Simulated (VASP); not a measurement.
Runs of VASP 6.6.1 on PtSeS. The cell holds a slab with vacuum, 3 atoms: a = 3.620 Å, b = 3.620 Å, c = 29.874 Å, α = 90.00°, β = 90.00°, γ = 120.00°. 

| level | potentials or basis | spin | cutoff (eV) | gap on the mesh (eV) | largest force (eV/Å) |
| --- | --- | --- | --- | --- | --- |
| r2SCAN | VASP PAW PBE potentials, release 64 (Pt, S, Se) | off | 440 | 1.92 | 0.02 |
| PBE | VASP PAW PBE potentials, release 64 (Pt, S, Se) | off | 400 | (a) | 0.19 |
| LDA | VASP PAW LDA potentials, release 64 (Pt, S, Se) | off | 400 | 1.66 | 0.56 |
| PBE | VASP PAW PBE potentials, release 64 (Pt, S, Se) | non-collinear, zero start, SOC | 400 | - | 0.23 |

Alike in all rows: task single point; cell as given; k mesh 6 × 6 × 1; smearing gaussian 0.01 eV.

Question: Fill in the values left out.

Answer: (a) 1.73.

Caveats: spin-orbit coupling is left out, which moves the levels of the heavy elements (at least some runs); the PAW data sets were made with another functional, which shifts forces and pressure a little (at least some runs).

A k mesh can miss the band edges, and rows without SOC leave out spin-orbit coupling on Pt, Se.

Wall-clock times with 3 atoms in the input: PBE single point, 45 s; LDA single point, 2 min; r2SCAN single point, 5.6 min; PBE single point with spin-orbit coupling, 7.2 min. They ran on one MPI rank of Intel Xeon (Emerald Rapids) or Intel Xeon 8481C. This isn't a like-for-like benchmark. The hosts were shared, so the times are rough.
